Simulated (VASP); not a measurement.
ZnSiP2, 8 atoms in the cell. The structure is tetragonal, space group I-42d (No. 122). Conventional cell: a = 5.337 Å, b = 5.337 Å, c = 10.390 Å, α = 90.00°, β = 90.00°, γ = 90.00°. Within 3.1 Å of Zn (site symmetry -4) lie 4 P at 2.35 Å. P (site symmetry 2) has 2 Si at 2.24 Å and 2 Zn at 2.35 Å within 3.0 Å. Si (site symmetry -4) has 4 P at 2.24 Å within 3.0 Å. 

| Property | Result |
| --- | --- |
| Program | VASP 6.6.1 |
| Task | single point |
| Functional | PBEsol |
| Potentials or basis | VASP PAW PBE potentials, release 64 (Zn, P, Si) |
| Cutoff | 500 eV |
| k mesh | 7 × 7 × 7 |
| Occupations | fermi-dirac, width 0.05 eV |
| Spin | no spin polarisation |
| Dipole correction | no |
| Further INCAR settings | ALGO = Normal; EDIFF = 1e-06; NBANDS = 36 |

Potentials or basis: VASP PAW PBE potentials, release 64 (Zn, P, Si).

The run is started by

```bash
$ cat potpaw_PBE.64/Zn/POTCAR potpaw_PBE.64/P/POTCAR potpaw_PBE.64/Si/POTCAR > POTCAR
$ mpirun -np 1 vasp_std > vasp.out
```

Hardware: 1 thread of Intel(R) Xeon(R) Platinum 8488C (Sapphire Rapids) (shared host).

**Question.** Estimate the wall time of this run.

**Answer.** Run time: 4.7 min on 1 thread of Intel(R) Xeon(R) Platinum 8488C (Sapphire Rapids), with other jobs on the host, peak memory 0.41 GiB. Counts: scf iterations 14, k points 40.
